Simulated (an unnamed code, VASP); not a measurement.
Ti3Al: VASP beside the unnamed code

```
Ti Al
1.0
     2.85277    0.00000    0.00000
    -1.42639    2.47057    0.00000
     0.00000    0.00000    9.54430
Ti Al
3 1
Direct
  0.66667 0.33333 0.00000
  0.33333 0.66667 0.77359
  0.33333 0.66667 0.22641
  0.66667 0.33333 0.50000
```

Alike in both runs: task single point; functional PBEsol; k mesh 18 × 18 × 6; occupations gaussian, width 0.1 eV; no spin polarisation.

```csv
,VASP,unnamed code
version,VASP 6.6.1,unnamed code
potentials or method,"VASP PAW PBE potentials, release 64 (Ti_sv, Al)","scalar-relativistic, plane waves, PAW"
plane-wave cutoff (eV),520,420
valence electrons in the cell,39,39
```

The unnamed code gave:

* gap on the k mesh at the Fermi level (eV): none
* pressure (GPa): 1.2
* traceless stress, the component that is largest in VASP (GPa): -6.03
* rms of the force components (eV/Å): 0.627

Question: Which values does VASP return?

Answer: gap on the k mesh at the Fermi level (eV): none; pressure (GPa): 1.0; traceless stress, the component that is largest in VASP (GPa): -5.96; rms of the force components (eV/Å): 0.620.

VASP's potentials were made for PBE, not for PBEsol. Atom by atom the forces differ by 0.007 eV/Å (rms over components). A gap of «none» marks a metal or a gap that the smearing closes.
